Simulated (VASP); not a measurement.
The system is N.

```xyz
4
Lattice="4.0841 0.0000 0.0000 0.0000 4.0841 0.0000 0.0000 0.0000 5.3459" Properties=species:S:1:pos:R:3 pbc="T T T"
N     3.6931    3.6931    0.0000
N     2.4330    1.6511    2.6730
N     0.3909    0.3909    0.0000
N     1.6511    2.4330    2.6730
```

Base run:

- Program: VASP 6.6.1
- Functional: PBEsol
- Potentials or basis: VASP PAW PBE potentials, release 64 (N)
- Cutoff: 600 eV
- k mesh: 5 × 5 × 4
- Occupations: gaussian, width 0.01 eV
- Spin: no spin polarisation

Its results: band gap on the k mesh 6.87 eV (least direct gap 7.03 eV); pressure 1.2 GPa; largest force 0.790 eV/Å.

Q: The run is repeated on the same cell with these changes: functional from PBEsol to BLYP. What comes out?

A: Band gap on the k mesh 6.97 eV (least direct gap 7.14 eV); pressure 1.4 GPa; largest force 0.599 eV/Å.

BLYP binds less tightly than PBEsol, so the same cell stands under more pressure.

Caveats: the standard files for N, O and F lose accuracy on very short bonds; this functional lacks dispersion, which holds the molecules together, so the pressure and a relaxed volume are unreliable; the PAW data sets were made with another functional, which shifts forces and pressure a little.

A k mesh can miss the band edges.

Wall-clock times with 4 atoms in the input: PBEsol single point, 24 s; BLYP single point, 33 s. They ran on one MPI rank of Intel Xeon Platinum 8375C (Ice Lake). Launch command: `mpirun -np 1 vasp_std > vasp.out`. This isn't a like-for-like benchmark. The hosts were shared, so the times are rough.
